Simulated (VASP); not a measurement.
# MgFe2B2 (Cmmm) in VASP: single point with PBE-based screened hybrid with 24.2 % exact exchange

Aim: the single point of MgFe2B2 with PBE-based screened hybrid with 24.2 % exact exchange.

All numbers are computed with VASP 6.6.1; they aren't measurements. Logs are shortened: lines on timing, memory, paths and dates and some standing lists are left out, and cuts for length are marked.

### 1 The cell of the first run

Symmetry: Cmmm, No. 65, orthorhombic system. Conventional cell: a = 2.966 Å, b = 11.209 Å, c = 2.918 Å, α = 90.00°, β = 90.00°, γ = 90.00°. Within 3.3 Å of Mg (site symmetry mmm) lie 2 B at 2.47 Å and 8 Fe at 2.66 Å and 4 Mg at 2.92 to 2.97 Å. Within 2.3 Å of B (site symmetry m2m) lie 2 B at 1.63 Å and 6 Fe at 2.08 to 2.23 Å. Within 2.8 Å of Fe (site symmetry m2m) lie 6 B at 2.08 to 2.23 Å and 4 Mg at 2.66 Å and 2 Fe at 2.73 Å.

### 2 Single point, PBE-based screened hybrid with 24.2 % exact exchange

POSCAR

```
MgFe2B2
1.0
    2.9662570000      0.0000000000      0.0000000000
    1.4831280000     -5.6047340000      0.0000000000
    0.0000000000      0.0000000000     -2.9175470000
Mg B Fe
1 2 2
Direct
    0.0000000000      0.0000000000      0.0000000000
    0.2200000000      0.5600000000      0.0000000000
    0.7800000000      0.4400000000      0.0000000000
    0.3520000000      0.2960000000      0.5000000000
    0.6480000000      0.7040000000      0.5000000000
```

INCAR.step1

```
PREC = Accurate
ENCUT = 520
EDIFF = 1E-5
ISMEAR = -1
SIGMA = 0.0215
LREAL = False
LASPH = True
NELM = 120
ALGO = Normal
ISIF = 2
LWAVE = True
LCHARG = False
GGA = PE
NBANDS = 20
GGA_COMPAT = False
```

INCAR.step2

```
PREC = Accurate
ENCUT = 520
EDIFF = 1E-6
ISMEAR = -1
SIGMA = 0.0215
LREAL = False
LASPH = True
NELM = 120
ALGO = Normal
ISIF = 2
LWAVE = False
LCHARG = False
GGA = PE
LHFCALC = True
AEXX = 0.242
HFSCREEN = 0.322
PRECFOCK = Normal
ISTART = 1
NBANDS = 20
GGA_COMPAT = False
```

KPOINTS

```
regular mesh
0
Gamma
  4 4 4
```

Potentials or basis: VASP PAW PBE potentials, release 64 (Mg, B, Fe).

The run is started by

```console
cat potpaw_PBE.64/Mg/POTCAR potpaw_PBE.64/B/POTCAR potpaw_PBE.64/Fe/POTCAR > POTCAR
cp INCAR.step1 INCAR
mpirun -np 1 vasp_std > vasp.out
cp INCAR.step2 INCAR
mpirun -np 1 vasp_std > vasp.out
```

OUTCAR:

```text
PREC = Accurate
   ENCUT = 520
   EDIFF = 1E-6
   ISMEAR = -1
   LREAL = False
   LASPH = True
   NELM = 120
   ISIF = 2
   GGA = PE
   LHFCALC = True
   AEXX = 0.242
   HFSCREEN = 0.322
   PRECFOCK = Normal
   ISTART = 1

 ion  position               nearest neighbor table
   1  0.000  0.000  0.000-   2 2.47   3 2.47   4 2.66   5 2.66   4 2.66   5 2.66   5 2.66   5 2.66
                             4 2.66   4 2.66
   2  0.220  0.560  0.000-   3 1.63   3 1.63   4 2.08   4 2.08   5 2.23   5 2.23   5 2.23   5 2.23
                             1 2.47
   3  0.780  0.440  0.000-   2 1.63   2 1.63   5 2.08   5 2.08   4 2.23   4 2.23   4 2.23   4 2.23
                             1 2.47
   4  0.352  0.296  0.500-   2 2.08   2 2.08   3 2.23   3 2.23   3 2.23   3 2.23   1 2.66   1 2.66
                             1 2.66   1 2.66   5 2.73   5 2.73
   5  0.648  0.704  0.500-   3 2.08   3 2.08   2 2.23   2 2.23   2 2.23   2 2.23   1 2.66   1 2.66
                             1 2.66   1 2.66   4 2.73   4 2.73

  LATTYP: Found a base centered orthorhombic cell.
 ALAT       =     2.9662570000
 B/A-ratio  =     3.7789942004
 C/A-ratio  =     0.9835786313

  Lattice vectors:

 A1 = (   1.4831290000,   5.6047340000,   0.0000000000)
 A2 = (   1.4831280000,  -5.6047340000,   0.0000000000)
 A3 = (   0.0000000000,   0.0000000000,  -2.9175470000)

Analysis of symmetry for initial positions (statically):
=====================================================================
 Subroutine PRICEL returns:
 Original cell was already a primitive cell.

 Routine SETGRP: Setting up the symmetry group for a
 base centered orthorhombic supercell.

 Subroutine GETGRP returns: Found  8 space group operations
 (whereof  8 operations were pure point group operations)
 out of a pool of  8 trial point group operations.

The static configuration has the point symmetry D_2h.

Analysis of symmetry for dynamics (positions and initial velocities):
=====================================================================
 Subroutine PRICEL returns:
 Original cell was already a primitive cell.

 Routine SETGRP: Setting up the symmetry group for a
 base centered orthorhombic supercell.

 Subroutine GETGRP returns: Found  8 space group operations
 (whereof  8 operations were pure point group operations)
 out of a pool of  8 trial point group operations.

The dynamic configuration has the point symmetry D_2h.

 Subroutine INISYM returns: Found  8 space group operations
 (whereof  8 operations are pure point group operations),
 and found     1 'primitive' translations

----------------------------------------------------------------------------------------

                                     Primitive cell

  volume of cell :      48.5045

  direct lattice vectors                    reciprocal lattice vectors
     2.966257000  0.000000000  0.000000000     0.337125205  0.089210270  0.000000000
     1.483128000 -5.604734000  0.000000000     0.000000000 -0.178420599  0.000000000
     0.000000000  0.000000000 -2.917547000     0.000000000  0.000000000 -0.342753690

  length of vectors
     2.966257000  5.797647098  2.917547000     0.348728944  0.178420599  0.342753690

  position of ions in fractional coordinates (direct lattice)
     0.000000000  0.000000000  0.000000000
     0.220000000  0.560000000  0.000000000
     0.780000000  0.440000000  0.000000000
     0.352000000  0.296000000  0.500000000
     0.648000000  0.704000000  0.500000000

  ion indices of the primitive-cell ions
   primitive index   ion index
                 1           1
                 2           2
                 3           3
                 4           4
                 5           5

----------------------------------------------------------------------------------------

 KPOINTS: regular mesh

Automatic generation of k-mesh.
 Grid dimensions read from file:
 generate k-points for:    4    4    4

 Generating k-lattice:

  Cartesian coordinates                     Fractional coordinates (reciprocal lattice)
     0.084281301  0.022302567  0.000000000     0.250000000 -0.000000000  0.000000000
     0.000000000 -0.044605150  0.000000000     0.000000000  0.250000000  0.000000000
     0.000000000  0.000000000 -0.085688423     0.000000000  0.000000000  0.250000000

  Length of vectors
     0.087182236  0.044605150  0.085688423

  Shift w.r.t. Gamma in fractional coordinates (k-lattice)
     0.000000000  0.000000000  0.000000000

 Subroutine IBZKPT returns following result:
 ===========================================

 Found     21 irreducible k-points:

 Following reciprocal coordinates:
            Coordinates               Weight
  0.000000  0.000000  0.000000      1.000000
  0.250000  0.000000  0.000000      4.000000
  0.500000  0.000000  0.000000      2.000000
  0.000000  0.250000  0.000000      2.000000
  0.500000  0.250000  0.000000      2.000000
 -0.250000  0.250000  0.000000      4.000000
[... 13 lines left out ...]
 -0.250000  0.250000  0.500000      4.000000
  0.000000  0.500000  0.500000      1.000000
   k-points           NKPTS =     21   k-points in BZ     NKDIM =     64   number of bands    NBANDS=     20
   number of dos      NEDOS =    301   number of ions     NIONS =      5
   total plane-waves  NPLWV =  27648
   dimension x,y,z NGX =    24 NGY =   48 NGZ =   24
   dimension x,y,z NGXF=    48 NGYF=   96 NGZF=   48
   ions per type =               1   2   2
   NGX,Y,Z   is equivalent  to a cutoff of  13.45, 13.76, 13.68 a.u.
   NGXF,Y,Z  is equivalent  to a cutoff of  26.90, 27.53, 27.35 a.u.
 SYSTEM =  unknown system
   PREC   = accura    normal or accurate (medium, high low for compatibility)
   ISTART =      1    job   : 0-new  1-cont  2-samecut
   ICHARG =      0    charge: 1-file 2-atom 10-const
   ISPIN  =      1    spin polarized calculation?
   LNONCOLLINEAR =      F non collinear calculations
   LSORBIT =      F    spin-orbit coupling
   LASPH  =      T    aspherical Exc in radial PAW
   ENCUT  =  520.0 eV  38.22 Ry    6.18 a.u.   5.52 10.78  5.42*2*pi/ulx,y,z
   NELM   =    120;   NELMIN=  2; NELMDL=  0     # of ELM steps
   EDIFF  = 0.1E-05   stopping-criterion for ELM
   LREAL  =      F    real-space projection
   EDIFFG = 0.1E-04   stopping-criterion for IOM
   NSW    =      0    number of steps for IOM
   IBRION =     -1    ionic relax: 0-MD 1-quasi-New 2-CG
   NFREE  =      0    steps in history (QN), initial steepest desc. (CG)
   ISIF   =      2    stress and relaxation
   ISYM   =      3    0-nonsym 1-usesym 2-fastsym
   POTIM  = 0.5000    time-step for ionic-motion
   TEBEG  =    0.0;   TEEND  =   0.0 temperature during run
   PSTRESS=    0.0 pullay stress
   NELECT =      24.0000    total number of electrons
   NUPDOWN=      -1.0000    fix difference up-down
   EMIN   =  10.00;   EMAX   =-10.00  energy-range for DOS
   EFERMI =   0.00;   METHOD = LEGACY
   ISMEAR =    -1;   SIGMA  =   0.02  broadening in eV -4-tet -1-fermi 0-gaus
   EFERMI_NEDOS =   21; number of points for ismear=-14 and -15
   IALGO  =     38    algorithm
   IMIX   =      1    mixing-type and parameters
     AMIX     =   0.40;   BMIX     =  1.00
     AMIX_MAG =   1.60;   BMIX_MAG =  1.00
  volume/ion in A,a.u.               =       9.70        65.46
  Fermi-wavevector in a.u.,A,eV,Ry     =   1.294846  2.446904 22.811875  1.676625
  Thomas-Fermi vector in A             =   2.426403
   LORBIT       =      0    0 simple, 1 ext, 2 COOP (PROOUT), +10 PAW based schemes
   GGA     = PE    functional components
   LHFCALC =     T    Hartree Fock is set to
   PRECFOCK=normal    Normal, Fast or Accurate (Low or Medium for compatibility)
   ENCUT4O =  -1.0   cutoff for four orbital integrals eV
   NKREDX  =     1    reduce k-point grid by
   NKREDY  =     1    reduce k-point grid by
   NKREDZ  =     1    reduce k-point grid by
   AEXX    =    0.2420 exact exchange contribution
   HFSCREEN=    0.3220 screening length (either q_TF or 0.3 A-1)
   HFSCREENC=   0.3220 screening length for correlation (either q_TF or 0.3 A-1)
   ENCUTFOCK=  -1.0 apply spherical cutoff to Coloumb kernel
   IVDW    =     0    specifies the selected vdW correction
   LEPSILON=     F    determine dielectric tensor
   LRPA    =     F    only Hartree local field effects (RPA)
 non-spin polarized calculation
  energy-cutoff  :      520.00
  volume of cell :       48.50
 maximum number of plane-waves:      1327
 NGX is ok and might be reduce to    24
  NGX = 18; NGY = 36; NGZ = 18

 number of electron      23.9999995 magnetization

 Free energy of the ion-electron system (eV)
  ---------------------------------------------------
  ext. energy  EPLUGINS =         0.00000000
  ---------------------------------------------------
  free energy    TOTEN  =       -35.59425431 eV

  energy without entropy =      -35.59400097  energy(sigma->0) =      -35.59412764

 E-fermi :   6.3835     XC(G=0): -10.2010

 val. band max:        6.2848899987   @ k =   0.5000   0.2500   0.0000
 cond. band min:       6.4669642352   @ k =   0.0000   0.5000   0.5000
 fundamental gap:      0.1820742364
 Fermi energy:         6.3835213793

 k-point     1 :       0.0000    0.0000    0.0000
  band No.  band energies     occupation
      1      -8.6186      2.00000
      2      -2.2438      2.00000
      3       0.0808      2.00000
      4       0.7701      2.00000
      5       1.5849      2.00000
      6       2.8693      2.00000
[... 12 lines left out ...]
     19      14.7947      0.00000
     20      15.0022      0.00000

 k-point     2 :       0.2500    0.0000    0.0000
  band No.  band energies     occupation
      1      -7.7353      2.00000
      2      -1.9821      2.00000
      3      -1.2943      2.00000
      4       1.0319      2.00000
      5       1.8724      2.00000
      6       3.1248      2.00000
[... 12 lines left out ...]
     19      14.6951      0.00000
     20      16.5799      0.00000
[... 396 lines left out ...]
      3      -1.3000      2.00000
      4       0.5950      2.00000
      5       2.1217      2.00000
      6       2.2498      2.00000
[... 12 lines left out ...]
     19      13.2486      0.00000
     20      14.8973      0.00000

 k-point    21 :       0.0000    0.5000    0.5000
  band No.  band energies     occupation
      1      -6.5335      2.00000
      2      -2.2408      2.00000
      3       0.1723      2.00000
      4       0.4283      2.00000
      5       1.8326      2.00000
      6       2.6220      2.00000
[... 12 lines left out ...]
     19      14.2699      0.00000
     20      14.8584      0.00000

------------------------ aborting loop because EDIFF is reached ----------------------------------------

  FORCE on cell =-STRESS in cart. coord.  units (eV):
  Direction    XX          YY          ZZ          XY          YZ          ZX
  --------------------------------------------------------------------------------------
  -------------------------------------------------------------------------------------
  Total        0.3297499     -0.0826777     -5.6942541     -0.0000000      0.0000000      0.0000000
  in kB       10.8921484     -2.7309720   -188.0900346     -0.0000002      0.0000000      0.0000000
  external PRESSURE =     -59.9762860 kB  Pullay stress =       0.0000000 kB

 VOLUME and BASIS-vectors are now :
 -----------------------------------------------------------------------------
  energy-cutoff  :      520.00
  volume of cell :       48.50
      direct lattice vectors                 reciprocal lattice vectors
     2.966257000  0.000000000  0.000000000     0.337125205  0.089210270  0.000000000
     1.483128000 -5.604734000  0.000000000     0.000000000 -0.178420599  0.000000000
     0.000000000  0.000000000 -2.917547000     0.000000000  0.000000000 -0.342753690

 POSITION                                       TOTAL-FORCE (eV/Angst)
 -----------------------------------------------------------------------------------
      0.00000      0.00000      0.00000         0.000000      0.000000      0.000000
      1.48313     -3.13865      0.00000        -0.000000     -2.153181      0.000000
      2.96626     -2.46608      0.00000         0.000000      2.153181     -0.000000
      1.48313     -1.65900     -1.45877        -0.000000     -1.119800      0.000000
      2.96626     -3.94573     -1.45877         0.000000      1.119800      0.000000
 -----------------------------------------------------------------------------------
    total drift:                               -0.000000     -0.000000      0.000000

  FREE ENERGIE OF THE ION-ELECTRON SYSTEM (eV)
  ---------------------------------------------------
  free  energy   TOTEN  =       -35.5942543102 eV

  energy  without entropy=      -35.5940009701  energy(sigma->0) =      -35.59412764
```

Run time: 52 min. Hardware: 1 thread of Intel Xeon Platinum 8488C (Sapphire Rapids), shared host; peak memory 0.3 GiB.

What came out:

```yaml
Free_energy: -35.5943 eV
Pressure: -6.0 GPa
Largest_force: 2.153 eV/Å
Band_gap_on_the_k_mesh: zero (bands 12 and 13 overlap by 0.97 eV)
```

Forces in eV/Å, atoms in the order of the input:
```
Mg   0.000  0.000  0.000
B    0.000 -2.153  0.000
B    0.000  2.153  0.000
Fe   0.000 -1.120  0.000
Fe   0.000  1.120  0.000
```

Caveat: the k points lie up to 0.55 Å⁻¹ apart, too coarse for converged energies and pressures of a metal; the PAW data sets were made with another functional, which shifts forces and pressure a little; the run has no spin polarisation. Spin polarisation is off, so any magnetic state and its effect on volume and gap are missing.
